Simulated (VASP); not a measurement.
# CdTe (F-43m) in VASP: further runs

CdTe is run at these levels: PBE, PBE+D3(BJ); tasks: single point.

Everything below comes from runs of VASP 6.6.1. Logs are shortened: lines on timing, memory, paths and dates and some standing lists are left out, and cuts for length are marked.

### 1 The cell of the first run

It takes space group F-43m (No. 216, cubic). Conventional cell: a = 6.619 Å, b = 6.619 Å, c = 6.619 Å, α = 90.00°, β = 90.00°, γ = 90.00°. Within 3.8 Å of Cd (site symmetry -43m) lie 4 Te at 2.87 Å. Te (site symmetry -43m) has 4 Cd at 2.87 Å within 3.8 Å.

### 2 Single point, PBE

Input file INCAR:

```
SYSTEM = CdTe
PREC     = Accurate       ! precision mode
ENCUT    = 500            ! plane-wave cutoff, eV
EDIFF    = 1E-6           ! SCF threshold, eV
ISMEAR   = 0              ! smearing method
SIGMA    = 0.02           ! smearing width, eV
LREAL    = .FALSE.        ! projectors in reciprocal space
LASPH    = .TRUE.         ! aspherical terms in the spheres
NELM     = 120            ! most SCF steps
ALGO     = Normal         ! electronic algorithm
ISIF     = 2              ! what is computed and relaxed
LWAVE    = .FALSE.        ! write WAVECAR
LCHARG   = .TRUE.         ! write CHGCAR
GGA      = PE             ! functional
LELF     = .TRUE.         ! ELF
LVHAR    = .TRUE.       
NBANDS   = 16             ! bands
GGA_COMPAT= .FALSE.
```

Input file KPOINTS:

```
regular mesh
0
G
  8 8 8
  0 0 0
```

Input file POSCAR:

```
CdTe
1.0
    0.0000000000      3.3096311708      3.3096311708
    3.3096311708      0.0000000000      3.3096311708
    3.3096311708      3.3096311708      0.0000000000
Cd Te
1 1
Direct
    0.0000000000      0.0000000000      0.0000000000
    0.7500000000      0.7500000000      0.7500000000
```

Potentials or basis: VASP PAW PBE potentials, release 64 (Cd, Te).

Run with:

```console
$ cat potpaw_PBE.64/Cd/POTCAR potpaw_PBE.64/Te/POTCAR > POTCAR
$ mpirun -np 1 vasp_std > vasp.out
```

OUTCAR:

```text
SYSTEM = CdTe
   PREC = Accurate
   ENCUT = 500
   EDIFF = 1E-6
   ISMEAR = 0
   LREAL = .FALSE.
   LASPH = .TRUE.
   NELM = 120
   ISIF = 2
   GGA = PE

 ion  position               nearest neighbor table
   1  0.000  0.000  0.000-   2 2.87   2 2.87   2 2.87   2 2.87
   2  0.750  0.750  0.750-   1 2.87   1 2.87   1 2.87   1 2.87

  LATTYP: Found a face centered cubic cell.
 ALAT       =     6.6192623416

  Lattice vectors:

 A1 = (   0.0000000000,   3.3096311708,   3.3096311708)
 A2 = (   3.3096311708,   0.0000000000,   3.3096311708)
 A3 = (   3.3096311708,   3.3096311708,   0.0000000000)

Analysis of symmetry for initial positions (statically):
=====================================================================
 Subroutine PRICEL returns:
 Original cell was already a primitive cell.

 Routine SETGRP: Setting up the symmetry group for a
 face centered cubic supercell.

 Subroutine GETGRP returns: Found 24 space group operations
 (whereof 24 operations were pure point group operations)
 out of a pool of 48 trial point group operations.

The static configuration has the point symmetry T_d .

Analysis of symmetry for dynamics (positions and initial velocities):
=====================================================================
 Subroutine PRICEL returns:
 Original cell was already a primitive cell.

 Routine SETGRP: Setting up the symmetry group for a
 face centered cubic supercell.

 Subroutine GETGRP returns: Found 24 space group operations
 (whereof 24 operations were pure point group operations)
 out of a pool of 48 trial point group operations.

The dynamic configuration has the point symmetry T_d .

 Subroutine INISYM returns: Found 24 space group operations
 (whereof 24 operations are pure point group operations),
 and found     1 'primitive' translations

----------------------------------------------------------------------------------------

                                     Primitive cell

  volume of cell :      72.5051

  direct lattice vectors                    reciprocal lattice vectors
     0.000000000  3.309631171  3.309631171    -0.151074236  0.151074236  0.151074236
     3.309631171  0.000000000  3.309631171     0.151074236 -0.151074236  0.151074236
     3.309631171  3.309631171  0.000000000     0.151074236  0.151074236 -0.151074236

  length of vectors
     4.680525288  4.680525288  4.680525288     0.261668252  0.261668252  0.261668252

  position of ions in fractional coordinates (direct lattice)
     0.000000000  0.000000000  0.000000000
     0.750000000  0.750000000  0.750000000

  ion indices of the primitive-cell ions
   primitive index   ion index
                 1           1
                 2           2

----------------------------------------------------------------------------------------

 KPOINTS: regular mesh

Automatic generation of k-mesh.
 Grid dimensions read from file:
 generate k-points for:    8    8    8

 Generating k-lattice:

  Cartesian coordinates                     Fractional coordinates (reciprocal lattice)
    -0.018884279  0.018884279  0.018884279     0.125000000  0.000000000  0.000000000
     0.018884279 -0.018884279  0.018884279     0.000000000  0.125000000  0.000000000
     0.018884279  0.018884279 -0.018884279     0.000000000  0.000000000  0.125000000

  Length of vectors
     0.032708532  0.032708532  0.032708532

  Shift w.r.t. Gamma in fractional coordinates (k-lattice)
     0.000000000  0.000000000  0.000000000

 Subroutine IBZKPT returns following result:
 ===========================================

 Found     29 irreducible k-points:

 Following reciprocal coordinates:
            Coordinates               Weight
  0.000000  0.000000  0.000000      1.000000
  0.125000  0.000000  0.000000      8.000000
  0.250000  0.000000  0.000000      8.000000
  0.375000  0.000000  0.000000      8.000000
  0.500000  0.000000  0.000000      4.000000
  0.125000  0.125000  0.000000      6.000000
[... 16 lines left out ...]
  0.500000  0.250000  0.125000     48.000000
 -0.375000  0.250000  0.125000     24.000000
 [... further k-points ...]
   k-points           NKPTS =     29   k-points in BZ     NKDIM =     29   number of bands    NBANDS=     16
   number of dos      NEDOS =    301   number of ions     NIONS =      2
   total plane-waves  NPLWV =  46656
   dimension x,y,z NGX =    36 NGY =   36 NGZ =   36
   dimension x,y,z NGXF=    72 NGYF=   72 NGZF=   72
   ions per type =               1   1
   NGX,Y,Z   is equivalent  to a cutoff of  12.79, 12.79, 12.79 a.u.
   NGXF,Y,Z  is equivalent  to a cutoff of  25.57, 25.57, 25.57 a.u.
 SYSTEM =  CdTe
   PREC   = accura    normal or accurate (medium, high low for compatibility)
   ISTART =      0    job   : 0-new  1-cont  2-samecut
   ICHARG =      2    charge: 1-file 2-atom 10-const
   ISPIN  =      1    spin polarized calculation?
   LNONCOLLINEAR =      F non collinear calculations
   LSORBIT =      F    spin-orbit coupling
   LASPH  =      T    aspherical Exc in radial PAW
   ENCUT  =  500.0 eV  36.75 Ry    6.06 a.u.   8.53  8.53  8.53*2*pi/ulx,y,z
   NELM   =    120;   NELMIN=  2; NELMDL= -5     # of ELM steps
   EDIFF  = 0.1E-05   stopping-criterion for ELM
   LREAL  =      F    real-space projection
   EDIFFG = 0.1E-04   stopping-criterion for IOM
   NSW    =      0    number of steps for IOM
   IBRION =     -1    ionic relax: 0-MD 1-quasi-New 2-CG
   NFREE  =      0    steps in history (QN), initial steepest desc. (CG)
   ISIF   =      2    stress and relaxation
   ISYM   =      2    0-nonsym 1-usesym 2-fastsym
   POTIM  = 0.5000    time-step for ionic-motion
   TEBEG  =    0.0;   TEEND  =   0.0 temperature during run
   PSTRESS=    0.0 pullay stress
   NELECT =      18.0000    total number of electrons
   NUPDOWN=      -1.0000    fix difference up-down
   EMIN   =  10.00;   EMAX   =-10.00  energy-range for DOS
   EFERMI =   0.00;   METHOD = LEGACY
   ISMEAR =     0;   SIGMA  =   0.02  broadening in eV -4-tet -1-fermi 0-gaus
   EFERMI_NEDOS =   21; number of points for ismear=-14 and -15
   IALGO  =     38    algorithm
   IMIX   =      4    mixing-type and parameters
     AMIX     =   0.40;   BMIX     =  1.00
     AMIX_MAG =   1.60;   BMIX_MAG =  1.00
  volume/ion in A,a.u.               =      36.25       244.64
  Fermi-wavevector in a.u.,A,eV,Ry     =   1.028907  1.944352 14.403799  1.058649
  Thomas-Fermi vector in A             =   2.162927
   LORBIT       =      0    0 simple, 1 ext, 2 COOP (PROOUT), +10 PAW based schemes
   GGA     = PE    functional components
   LHFCALC =     F    Hartree Fock is set to
   AEXX    =    0.0000 exact exchange contribution
   IVDW    =     0    specifies the selected vdW correction
   LEPSILON=     F    determine dielectric tensor
   LRPA    =     F    only Hartree local field effects (RPA)
 non-spin polarized calculation
 Gauss-broadening in eV      SIGMA  =   0.02
  energy-cutoff  :      500.00
  volume of cell :       72.51
 maximum number of plane-waves:      1862
 NGX is ok and might be reduce to    36

 number of electron      18.0000006 magnetization

 Free energy of the ion-electron system (eV)
  ---------------------------------------------------
  ext. energy  EPLUGINS =         0.00000000
  ---------------------------------------------------
  free energy    TOTEN  =        -4.81205677 eV

  energy without entropy =       -4.81205677  energy(sigma->0) =       -4.81205677

 E-fermi :   1.8968     XC(G=0):  -8.3071

 val. band max:        1.7930160492   @ k =   0.0000   0.0000   0.0000
 cond. band min:       2.3744587172   @ k =   0.0000   0.0000   0.0000
 fundamental gap:      0.5814426681
 Fermi energy:         1.8967610572

 k-point     1 :       0.0000    0.0000    0.0000
  band No.  band energies     occupation
      1      -9.0385      2.00000
      2      -6.2949      2.00000
      3      -6.2949      2.00000
      4      -6.2949      2.00000
      5      -6.0785      2.00000
      6      -6.0785      2.00000
[... 8 lines left out ...]
     15      11.0390      0.00000
     16      11.0390      0.00000

 k-point     2 :       0.1250    0.0000    0.0000
  band No.  band energies     occupation
      1      -8.9884      2.00000
      2      -6.2857      2.00000
      3      -6.2857      2.00000
      4      -6.2524      2.00000
      5      -6.0791      2.00000
      6      -6.0791      2.00000
[... 8 lines left out ...]
     15      10.3976      0.00000
     16      10.3976      0.00000

 k-point     3 :       0.2500    0.0000    0.0000
  band No.  band energies     occupation
      1      -8.8673      2.00000
      2      -6.2653      2.00000
      3      -6.2653      2.00000
      4      -6.1152      2.00000
      5      -6.0785      2.00000
      6      -6.0785      2.00000
[... 8 lines left out ...]
     15      10.1977      0.00000
     16      10.1977      0.00000

 k-point     4 :       0.3750    0.0000    0.0000
  band No.  band energies     occupation
      1      -8.7477      2.00000
      2      -6.2482      2.00000
      3      -6.2482      2.00000
      4      -6.0741      2.00000
      5      -6.0741      2.00000
      6      -5.9015      2.00000
[... 8 lines left out ...]
     15      10.9415      0.00000
     16      10.9415      0.00000

 k-point     5 :       0.5000    0.0000    0.0000
  band No.  band energies     occupation
      1      -8.6991      2.00000
      2      -6.2423      2.00000
      3      -6.2423      2.00000
      4      -6.0709      2.00000
      5      -6.0709      2.00000
      6      -5.7750      2.00000
[... 8 lines left out ...]
     15      11.9460      0.00000
     16      11.9460      0.00000

 k-point     6 :       0.1250    0.1250    0.0000
  band No.  band energies     occupation
      1      -8.9718      2.00000
      2      -6.2768      2.00000
      3      -6.2768      2.00000
      4      -6.2505      2.00000
      5      -6.0835      2.00000
      6      -6.0747      2.00000
[... 8 lines left out ...]
     15      10.2287      0.00000
     16      11.1739      0.00000
[... 267 lines left out ...]
 k-point    21 :       0.5000    0.5000    0.0000
  band No.  band energies     occupation
      1      -8.5957      2.00000
      2      -6.1608      2.00000
      3      -6.1608      2.00000
      4      -6.1582      2.00000
      5      -6.0528      2.00000
      6      -5.6562      2.00000
[... 8 lines left out ...]
     15      12.4918      0.00000
     16      13.1434      0.00000

 k-point    22 :       0.3750    0.2500    0.1250
  band No.  band energies     occupation
      1      -8.7789      2.00000
      2      -6.2419      2.00000
      3      -6.2321      2.00000
      4      -6.1128      2.00000
      5      -6.0700      2.00000
      6      -5.9922      2.00000
[... 8 lines left out ...]
     15      11.4489      0.00000
     16      12.0423      0.00000

 k-point    23 :       0.5000    0.2500    0.1250
  band No.  band energies     occupation
      1      -8.6855      2.00000
      2      -6.2256      2.00000
      3      -6.2172      2.00000
      4      -6.0994      2.00000
      5      -6.0699      2.00000
      6      -5.8029      2.00000
[... 8 lines left out ...]
     15      11.6062      0.00000
     16      12.3584      0.00000

 k-point    24 :      -0.3750    0.2500    0.1250
  band No.  band energies     occupation
      1      -8.6478      2.00000
      2      -6.2211      2.00000
      3      -6.2113      2.00000
      4      -6.0903      2.00000
      5      -6.0734      2.00000
      6      -5.6944      2.00000
[... 8 lines left out ...]
     15      11.8015      0.00000
     16      12.2335      0.00000

 [... further k-points ...]

------------------------ aborting loop because EDIFF is reached ----------------------------------------

  FORCE on cell =-STRESS in cart. coord.  units (eV):
  Direction    XX          YY          ZZ          XY          YZ          ZX
  --------------------------------------------------------------------------------------
  -------------------------------------------------------------------------------------
  Total        0.0437995      0.0437995      0.0437995      0.0000000     -0.0000000      0.0000000
  in kB        0.9678561      0.9678561      0.9678561      0.0000000     -0.0000000      0.0000000
  external PRESSURE =       0.9678561 kB  Pullay stress =       0.0000000 kB

 VOLUME and BASIS-vectors are now :
 -----------------------------------------------------------------------------
  energy-cutoff  :      500.00
  volume of cell :       72.51
      direct lattice vectors                 reciprocal lattice vectors
     0.000000000  3.309631171  3.309631171    -0.151074236  0.151074236  0.151074236
     3.309631171  0.000000000  3.309631171     0.151074236 -0.151074236  0.151074236
     3.309631171  3.309631171  0.000000000     0.151074236  0.151074236 -0.151074236

 POSITION                                       TOTAL-FORCE (eV/Angst)
 -----------------------------------------------------------------------------------
      0.00000      0.00000      0.00000         0.000000     -0.000000      0.000000
      4.96445      4.96445      4.96445        -0.000000      0.000000     -0.000000
 -----------------------------------------------------------------------------------
    total drift:                                0.000000      0.000000      0.000000

  FREE ENERGIE OF THE ION-ELECTRON SYSTEM (eV)
  ---------------------------------------------------
  free  energy   TOTEN  =        -4.8120567696 eV

  energy  without entropy=       -4.8120567696  energy(sigma->0) =       -4.81205677
```

Run time: 35 s. Hardware: 1 thread of Intel Xeon 8481C, shared host; peak memory 0.22 GiB.

What came out:

* Free energy: -4.8121 eV
* Pressure: 0.1 GPa
* Band gap on the k mesh: 0.58 eV

Caveat: semilocal functionals underestimate gaps, and a narrow one can read as zero; spin-orbit coupling is left out, which moves the levels of the heavy elements.

### 3 Single point, PBE+D3(BJ)

Input file INCAR:

```
SYSTEM = CdTe
ALGO = Normal
EDIFF = 1E-6
ENCUT = 500
GGA = PE
GGA_COMPAT = .FALSE.
ISIF = 2
ISMEAR = -5
IVDW = 12
LASPH = .TRUE.
LCHARG = .FALSE.
LREAL = .FALSE.
LWAVE = .FALSE.
NBANDS = 16
NELM = 120
PREC = Accurate
SIGMA = 0.02
```

Input file KPOINTS:

```
k-points
0
G
  10 10 10
  0 0 0
```

Input file POSCAR:

```
CdTe
1.0
    0.0000000000      3.3096311664      3.3096311664
    3.3096311664      0.0000000000      3.3096311664
    3.3096311664      3.3096311664      0.0000000000
Cd Te
1 1
Direct
    0.0000000000      0.0000000000      0.0000000000
    0.7500000000      0.7500000000      0.7500000000
```

Potentials or basis: VASP PAW PBE potentials, release 64 (Cd, Te).

Run with:

```console
$ cat potpaw_PBE.64/Cd/POTCAR potpaw_PBE.64/Te/POTCAR > POTCAR
$ mpirun -np 1 vasp_std > vasp.out
```

Run time: 33 s. Hardware: 1 thread of Intel Xeon (Emerald Rapids), shared host; peak memory 0.24 GiB.

It converged, with:

```
Free energy                : -5.4474 eV
Pressure                   : -1.6 GPa
Band gap on the k mesh     : 0.58 eV
Dispersion energy per atom : -0.317 eV
```

Levels at points of the mesh, in eV from the valence-band top:
```tsv
k point	band 7	band 8	band 9	band 10	band 11	band 12
(0.00, 0.00, 0.00)	0.00	0.00	0.00	0.58	4.64	4.64
(0.50, 0.00, 0.00)	-4.08	-0.69	-0.69	1.75	5.21	5.21
(0.50, 0.50, 0.00)	-4.01	-1.66	-1.66	2.67	2.74	8.51
```

Caveat: semilocal functionals underestimate gaps, and a narrow one can read as zero; spin-orbit coupling is left out, which moves the levels of the heavy elements.
